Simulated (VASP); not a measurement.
Input of a VASP 6.6.1 run:

File INCAR:

```
SYSTEM = WSe2
PREC = Accurate ; ENCUT = 520
EDIFF = 1E-8 ; ISMEAR = 0
SIGMA = 0.01 ; LREAL = .FALSE.
LASPH = .TRUE. ; NELM = 80
ALGO = Normal ; ISIF = 2
LWAVE = .FALSE. ; LCHARG = .FALSE.
GGA = PE ; IVDW = 12
LEPSILON = .TRUE.
```

KPOINTS

```
Automatic mesh
0
G
  8 8 2
  0 0 0
```

The input POSCAR:

```
WSe2
1.0
    3.2905016164      0.0000000000      0.0000000000
   -1.6452508082      2.8496579910      0.0000000000
    0.0000000000      0.0000000000     12.9660459106
W Se
2 4
Direct
    0.3333333333      0.6666666667      0.2500000000
    0.6666666667      0.3333333333      0.7500000000
    0.3333333333      0.6666666667      0.6202201459
    0.6666666667      0.3333333333      0.1202201459
    0.3333333333      0.6666666667      0.8797798541
    0.6666666667      0.3333333333      0.3797798541
```

Potentials or basis: VASP PAW PBE potentials, release 64 (W_sv, Se).

Launch:

```sh
$ cat potpaw_PBE.64/W_sv/POTCAR potpaw_PBE.64/Se/POTCAR > POTCAR
$ mpirun -np 1 vasp_std > vasp.out
```

What does it give for the electronic dielectric tensor (diagonal)?

15.32, 15.32, 7.63.

What does it give for the Born charges (mean of the diagonal)?

W -1.07; Se +0.54 e.

What does it give for the band gap on the k mesh?

1.07 eV (least direct gap 1.89 eV).

Estimate the dispersion energy per atom.

-0.465 eV.

Electronic dielectric tensor:
```
15.32  0.00  0.00
 0.00 15.32  0.00
 0.00  0.00  7.63
```

Caveat: spin-orbit coupling is left out, which moves the levels of the heavy elements. A k mesh can miss the band edges.

The VASP run behind this (6 atoms in its input) took 18 min of wall time on one MPI rank of Intel Xeon (Emerald Rapids). The host was shared with other jobs, which can slow a run.
